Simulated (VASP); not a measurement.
# BP (F-43m) in VASP: relaxation of cell and atoms with LDA

Aim: the relaxation of cell and atoms of BP with LDA.

Program: VASP 6.6.1. These are calculated values, not measurements. Logs are shortened: lines on timing, memory, paths and dates and some standing lists are left out, and cuts for length are marked.

## Step 1: The cell of the first run

The structure is cubic, space group F-43m (No. 216). Conventional cell: a = 4.538 Å, b = 4.538 Å, c = 4.538 Å, α = 90.00°, β = 90.00°, γ = 90.00°. Within 2.6 Å of B (site symmetry -43m) lie 4 P at 1.97 Å. P (site symmetry -43m) has 4 B at 1.97 Å within 2.6 Å.

## Step 2: Relaxation of cell and atoms, LDA

INCAR reads:

```
PREC = Accurate
ENCUT = 500
EDIFF = 1E-7
ISMEAR = -1
SIGMA = 0.1
LREAL = False
LASPH = True
NELM = 120
ALGO = Normal
ISIF = 3
LWAVE = False
LCHARG = False
IBRION = 2
NSW = 100
EDIFFG = -0.002
GGA_COMPAT = False
NELMIN = 4
```

KPOINTS reads:

```
Automatic mesh
0
Gamma
  16 16 16
```

POSCAR reads:

```
BP
1.0
    0.0000000000      2.2690000000      2.2690000000
    2.2690000000      0.0000000000      2.2690000000
    2.2690000000      2.2690000000      0.0000000000
B P
1 1
Direct
    0.0000000000      0.0000000000      0.0000000000
    0.7500000000      0.7500000000      0.7500000000
```

Potentials or basis: VASP PAW LDA potentials, release 64 (B, P).

The run is started by

```bash
> cat potpaw_LDA.64/B/POTCAR potpaw_LDA.64/P/POTCAR > POTCAR
> mpirun -np 1 vasp_std > vasp.out
```

OUTCAR:

```text
PREC = Accurate
   ENCUT = 500
   EDIFF = 1E-7
   ISMEAR = -1
   LREAL = False
   LASPH = True
   NELM = 120
   ISIF = 3
   IBRION = 2
   NSW = 100
   EDIFFG = -0.002
   NELMIN = 4

 ion  position               nearest neighbor table
   1  0.000  0.000  0.000-   2 1.97   2 1.97   2 1.97   2 1.97
   2  0.750  0.750  0.750-   1 1.97   1 1.97   1 1.97   1 1.97

  LATTYP: Found a face centered cubic cell.
 ALAT       =     4.5380000000

  Lattice vectors:

 A1 = (   0.0000000000,   2.2690000000,   2.2690000000)
 A2 = (   2.2690000000,   0.0000000000,   2.2690000000)
 A3 = (   2.2690000000,   2.2690000000,   0.0000000000)

Analysis of symmetry for initial positions (statically):
=====================================================================
 Subroutine PRICEL returns:
 Original cell was already a primitive cell.

 Routine SETGRP: Setting up the symmetry group for a
 face centered cubic supercell.

 Subroutine GETGRP returns: Found 24 space group operations
 (whereof 24 operations were pure point group operations)
 out of a pool of 48 trial point group operations.

The static configuration has the point symmetry T_d .

Analysis of symmetry for dynamics (positions and initial velocities):
=====================================================================
 Subroutine PRICEL returns:
 Original cell was already a primitive cell.

 Routine SETGRP: Setting up the symmetry group for a
 face centered cubic supercell.

 Subroutine GETGRP returns: Found 24 space group operations
 (whereof 24 operations were pure point group operations)
 out of a pool of 48 trial point group operations.

The dynamic configuration has the point symmetry T_d .

 Subroutine INISYM returns: Found 24 space group operations
 (whereof 24 operations are pure point group operations),
 and found     1 'primitive' translations

----------------------------------------------------------------------------------------

                                     Primitive cell

  volume of cell :      23.3633

  direct lattice vectors                    reciprocal lattice vectors
     0.000000000  2.269000000  2.269000000    -0.220361393  0.220361393  0.220361393
     2.269000000  0.000000000  2.269000000     0.220361393 -0.220361393  0.220361393
     2.269000000  2.269000000  0.000000000     0.220361393  0.220361393 -0.220361393

  length of vectors
     3.208850573  3.208850573  3.208850573     0.381677128  0.381677128  0.381677128

  position of ions in fractional coordinates (direct lattice)
     0.000000000  0.000000000  0.000000000
     0.750000000  0.750000000  0.750000000

  ion indices of the primitive-cell ions
   primitive index   ion index
                 1           1
                 2           2

----------------------------------------------------------------------------------------

 KPOINTS: Automatic mesh

Automatic generation of k-mesh.
 Grid dimensions read from file:
 generate k-points for:   16   16   16

 Generating k-lattice:

  Cartesian coordinates                     Fractional coordinates (reciprocal lattice)
    -0.013772587  0.013772587  0.013772587     0.062500000  0.000000000  0.000000000
     0.013772587 -0.013772587  0.013772587     0.000000000  0.062500000  0.000000000
     0.013772587  0.013772587 -0.013772587     0.000000000  0.000000000  0.062500000

  Length of vectors
     0.023854821  0.023854821  0.023854821

  Shift w.r.t. Gamma in fractional coordinates (k-lattice)
     0.000000000  0.000000000  0.000000000

 Subroutine IBZKPT returns following result:
 ===========================================

 Found    145 irreducible k-points:

 Following reciprocal coordinates:
            Coordinates               Weight
  0.000000  0.000000  0.000000      1.000000
  0.062500  0.000000  0.000000      8.000000
  0.125000  0.000000  0.000000      8.000000
  0.187500  0.000000  0.000000      8.000000
  0.250000  0.000000  0.000000      8.000000
  0.312500  0.000000  0.000000      8.000000
[... 16 lines left out ...]
 -0.125000  0.062500  0.000000     24.000000
 -0.062500  0.062500  0.000000     12.000000
 [... further k-points ...]
   k-points           NKPTS =    145   k-points in BZ     NKDIM =    145   number of bands    NBANDS=      8
   number of dos      NEDOS =    301   number of ions     NIONS =      2
   total plane-waves  NPLWV =  13824
   dimension x,y,z NGX =    24 NGY =   24 NGZ =   24
   dimension x,y,z NGXF=    48 NGYF=   48 NGZF=   48
   ions per type =               1   1
   NGX,Y,Z   is equivalent  to a cutoff of  12.43, 12.43, 12.43 a.u.
   NGXF,Y,Z  is equivalent  to a cutoff of  24.87, 24.87, 24.87 a.u.
 SYSTEM =  unknown system
   PREC   = accura    normal or accurate (medium, high low for compatibility)
   ISTART =      0    job   : 0-new  1-cont  2-samecut
   ICHARG =      2    charge: 1-file 2-atom 10-const
   ISPIN  =      1    spin polarized calculation?
   LNONCOLLINEAR =      F non collinear calculations
   LSORBIT =      F    spin-orbit coupling
   LASPH  =      T    aspherical Exc in radial PAW
   ENCUT  =  500.0 eV  36.75 Ry    6.06 a.u.   5.85  5.85  5.85*2*pi/ulx,y,z
   NELM   =    120;   NELMIN=  4; NELMDL= -5     # of ELM steps
   EDIFF  = 0.1E-06   stopping-criterion for ELM
   LREAL  =      F    real-space projection
   EDIFFG = -.2E-02   stopping-criterion for IOM
   NSW    =    100    number of steps for IOM
   IBRION =      2    ionic relax: 0-MD 1-quasi-New 2-CG
   NFREE  =      1    steps in history (QN), initial steepest desc. (CG)
   ISIF   =      3    stress and relaxation
   ISYM   =      2    0-nonsym 1-usesym 2-fastsym
   POTIM  = 0.5000    time-step for ionic-motion
   TEBEG  =    0.0;   TEEND  =   0.0 temperature during run
   PSTRESS=    0.0 pullay stress
   NELECT =       8.0000    total number of electrons
   NUPDOWN=      -1.0000    fix difference up-down
   EMIN   =  10.00;   EMAX   =-10.00  energy-range for DOS
   EFERMI =   0.00;   METHOD = LEGACY
   ISMEAR =    -1;   SIGMA  =   0.10  broadening in eV -4-tet -1-fermi 0-gaus
   EFERMI_NEDOS =   21; number of points for ismear=-14 and -15
   IALGO  =     38    algorithm
   IMIX   =      4    mixing-type and parameters
     AMIX     =   0.40;   BMIX     =  1.00
     AMIX_MAG =   1.60;   BMIX_MAG =  1.00
  volume/ion in A,a.u.               =      11.68        78.83
  Fermi-wavevector in a.u.,A,eV,Ry     =   1.145320  2.164342 17.847562  1.311759
  Thomas-Fermi vector in A             =   2.282009
   LORBIT       =      0    0 simple, 1 ext, 2 COOP (PROOUT), +10 PAW based schemes
   GGA     = CA    functional components
   LHFCALC =     F    Hartree Fock is set to
   AEXX    =    0.0000 exact exchange contribution
   IVDW    =     0    specifies the selected vdW correction
   LEPSILON=     F    determine dielectric tensor
   LRPA    =     F    only Hartree local field effects (RPA)
 conjugate gradient relaxation of ions
 non-spin polarized calculation
  energy-cutoff  :      500.00
  volume of cell :       23.36
 maximum number of plane-waves:       609
   NGX = 11   NGY = 11   NGZ = 11

--------------------------------------- Ionic step        1  -------------------------------------------

 number of electron       8.0000000 magnetization

 Free energy of the ion-electron system (eV)
  ---------------------------------------------------
  ext. energy  EPLUGINS =         0.00000000
  ---------------------------------------------------
  free energy    TOTEN  =       -14.38713034 eV

  energy without entropy =      -14.38709428  energy(sigma->0) =      -14.38711231

------------------------ aborting loop because EDIFF is reached ----------------------------------------

  FORCE on cell =-STRESS in cart. coord.  units (eV):
  Direction    XX          YY          ZZ          XY          YZ          ZX
  --------------------------------------------------------------------------------------
  -------------------------------------------------------------------------------------
  Total       -0.7753447     -0.7753447     -0.7753447      0.0000000      0.0000000      0.0000000
  in kB      -53.1706420    -53.1706420    -53.1706420      0.0000000      0.0000000      0.0000000
  external PRESSURE =     -53.1706420 kB  Pullay stress =       0.0000000 kB
[... 57 lines left out ...]
  energy  without entropy=      -14.3921989158  energy(sigma->0) =      -14.39222291

--------------------------------------- Ionic step        3  -------------------------------------------

 number of electron       8.0000001 magnetization

 Free energy of the ion-electron system (eV)
  ---------------------------------------------------
  ext. energy  EPLUGINS =         0.00000000
  ---------------------------------------------------
  free energy    TOTEN  =       -14.39973574 eV

  energy without entropy =      -14.39969348  energy(sigma->0) =      -14.39971461

 E-fermi :   8.3543     XC(G=0): -11.2211

 val. band max:        7.7932101659   @ k =   0.0000   0.0000   0.0000
 cond. band min:       8.9475646720   @ k =   0.4375   0.4375   0.0000
 fundamental gap:      1.1543545061
 Fermi energy:         8.3543404992

 k-point     1 :       0.0000    0.0000    0.0000
  band No.  band energies     occupation
      1      -7.8827      2.00000
      2       7.7932      1.99271
      3       7.7932      1.99271
      4       7.7932      1.99271
      5      11.2234      0.00000
      6      11.2234      0.00000
      7      11.2234      0.00000
      8      15.6568      0.00000
[... 243 lines left out ...]
 k-point    24 :      -0.0625    0.0625    0.0000
  band No.  band energies     occupation
      1      -7.6902      2.00000
      2       6.6691      2.00000
      3       7.0070      2.00000
      4       7.6977      1.99719
      5      11.4125      0.00000
      6      11.6349      0.00000
      7      12.0033      0.00000
      8      16.0948      0.00000

 [... further k-points ...]

------------------------ aborting loop because EDIFF is reached ----------------------------------------

  FORCE on cell =-STRESS in cart. coord.  units (eV):
  Direction    XX          YY          ZZ          XY          YZ          ZX
  --------------------------------------------------------------------------------------
  -------------------------------------------------------------------------------------
  Total       -0.0022061     -0.0022061     -0.0022061      0.0000000      0.0000000     -0.0000000
  in kB       -0.1562297     -0.1562297     -0.1562297      0.0000000      0.0000000     -0.0000000
  external PRESSURE =      -0.1562297 kB  Pullay stress =       0.0000000 kB
[... 17 lines left out ...]
  FREE ENERGIE OF THE ION-ELECTRON SYSTEM (eV)
  ---------------------------------------------------
  free  energy   TOTEN  =       -14.3997357433 eV

  energy  without entropy=      -14.3996934764  energy(sigma->0) =      -14.39971461

 reached required accuracy - stopping structural energy minimisation
```

Run time: 27 s. Hardware: 1 thread of Intel Xeon 8481C, shared host; peak memory 0.14 GiB.

What came out:

- Free energy: -14.3997 eV
- Relaxed volume: 11.31 Å³/atom
- Relaxed cell: a = 3.175 Å, b = 3.175 Å, c = 3.175 Å, α = 60.00°, β = 60.00°, γ = 60.00°
- Space group after relaxing (to 0.1 Å): F-43m (No. 216)
- Energy gained by relaxing: 6.3 meV/atom
- Ionic steps: 3
- Pressure after relaxing: 0.0 GPa
- Band gap on the k mesh: 1.15 eV (least direct gap 3.43 eV)

Step by step:
| step | energy change (eV) | largest force (eV/Å) | pressure (GPa) | volume (Å³) |
| --- | --- | --- | --- | --- |
| 1 | 0.0000 | 0.0000 | -5.32 | 23.36 |
| 2 | -0.0051 | 0.0000 | 4.48 | 22.08 |
| 3 | -0.0126 | 0.0000 | -0.02 | 22.62 |

Final structure:
```
CELL_PARAMETERS angstrom
0.00000 2.24483 2.24483
2.24483 0.00000 2.24483
2.24483 2.24483 0.00000
ATOMIC_POSITIONS crystal
B 0.00000 0.00000 0.00000
P 0.75000 0.75000 0.75000
```

A k mesh can miss the band edges. Zero-point motion and thermal expansion aren't in these numbers.
